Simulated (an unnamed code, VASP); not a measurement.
# Cu: VASP beside the unnamed code

File INCAR:

```
SYSTEM = Cu
PREC = Accurate ; ENCUT = 520
EDIFF = 1E-6 ; ISMEAR = 0
SIGMA = 0.15 ; LREAL = .False.
LASPH = .True. ; NELM = 60
ALGO = Fast ; ISIF = 2
LWAVE = .False. ; LCHARG = .False.
GGA = CA ; NBANDS = 12
```

File KPOINTS:

```
regular mesh
0
Gamma
  22 22 22
  0 0 0
```

The input POSCAR:

```
Cu
1.0
   -1.4273957576      1.4273957576      1.3913500000
    1.4273957576     -1.4273957576      1.3913500000
    1.4273957576      1.4273957576     -1.3913500000
Cu
1
Direct
    0.0000000000      0.0000000000      0.0000000000
```

Input for the unnamed code:

```yaml
crystal:
  lattice:
    - [-1.4273957576, 1.4273957576, 1.39135]
    - [1.4273957576, -1.4273957576, 1.39135]
    - [1.4273957576, 1.4273957576, -1.39135]
  atoms:
    - { symbol: Cu, position: [0.0, 0.0, 0.0] }
basis:
  ecutwfc: 520.0
kpoints:
  mp_grid: { grid: [22, 22, 22] }
hamiltonian:
  xc: lda
  pseudopotentials: { kind: paw, paw: { folder: soft_1 } }
scf:
  occupations: { method: gaussian, width: 0.15 }
output:
  forces: true
  stress: true
  eigenvalues: true
```

Alike in both runs: task single point; functional LDA; k mesh 22 × 22 × 22; occupations gaussian, width 0.15 eV; no spin polarisation.

```csv
,VASP,unnamed code
version,VASP 6.6.1,unnamed code
potentials or method,"VASP PAW LDA potentials, release 64 (Cu), cutoff 520 eV","scalar-relativistic, plane waves, PAW"
valence electrons in the cell,11,19
```

|  | VASP | unnamed code | unnamed code less VASP |
| --- | --- | --- | --- |
| gap on the k mesh at the Fermi level (eV) | none | none | - |
| pressure (GPa) | -5.3 | -6.3 | -1.08 |
| traceless stress, the component that is largest in VASP (GPa) | -0.31 | -0.28 | +0.028 |

LDA's correlation is that of Perdew and Zunger in VASP and of Perdew and Wang (1992) in the unnamed code. A gap of «none» marks a metal or a gap that the smearing closes. VASP's potentials hold 11 valence electrons a cell and the unnamed code's 19, so a difference there can come from the potentials and not from the codes.

How long it took:

- unnamed code: 3.4 s of wall time on 1 thread of an AMD EPYC 9R45 (Zen 5), started by `dft run input.yaml --threads 1 --pin off --max-ram 2048MiB --backend cpu --events-out ev --progress --plain --runs-dir out`.

Each time is that of a single run on a host shared with other jobs, which can slow it. A run may also have computed things that aren't shown. The unnamed code was a development build. These times show the scale of the cost.
